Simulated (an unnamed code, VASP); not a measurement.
One calculation of FeGe, two programs

```
Ge Fe
1.0
     4.66349    0.00000    0.00000
     0.00000    4.66349    0.00000
     0.00000    0.00000    4.66349
Ge Fe
4 4
Cartesian
  3.9267 3.9267 3.9267
  3.0686 0.7368 1.5949
  1.5949 3.0686 0.7368
  0.7368 1.5949 3.0686
  0.6296 0.6296 0.6296
  1.7022 4.0339 2.9613
  2.9613 1.7022 4.0339
  4.0339 2.9613 1.7022
```

Alike in both runs: task single point; functional PBE; k mesh 4 × 4 × 4; occupations gaussian, width 0.0321 eV; no spin polarisation.

```csv
,VASP,unnamed code
version,VASP 6.6.1,unnamed code
potentials or method,"VASP PAW PBE potentials, release 64 (Ge_d, Fe_sv)",PAW plane waves
plane-wave cutoff (eV),690,420
valence electrons in the cell,120,120
```

The unnamed code gave:

| Quantity | Value |
| --- | --- |
| pressure (GPa) | -3.2 |
| rms of the force components (eV/Å) | 0.174 |

Estimate VASP's values.

pressure (GPa): -3.7; rms of the force components (eV/Å): 0.173.

Atom by atom the forces differ by 0.002 eV/Å (rms over components).

Time and hardware:

- unnamed code: 2.8 s of wall time on 1 thread of an Intel Xeon 6975P-C (Granite Rapids), started by `dft run input.yaml --threads 1 --pin off --max-ram 2560MiB --backend cpu --events-out ev --progress --plain --runs-dir out`.

Each time is that of a single run on a shared host, so it is rough. A time includes anything else that the run computed. The unnamed code was a development build.
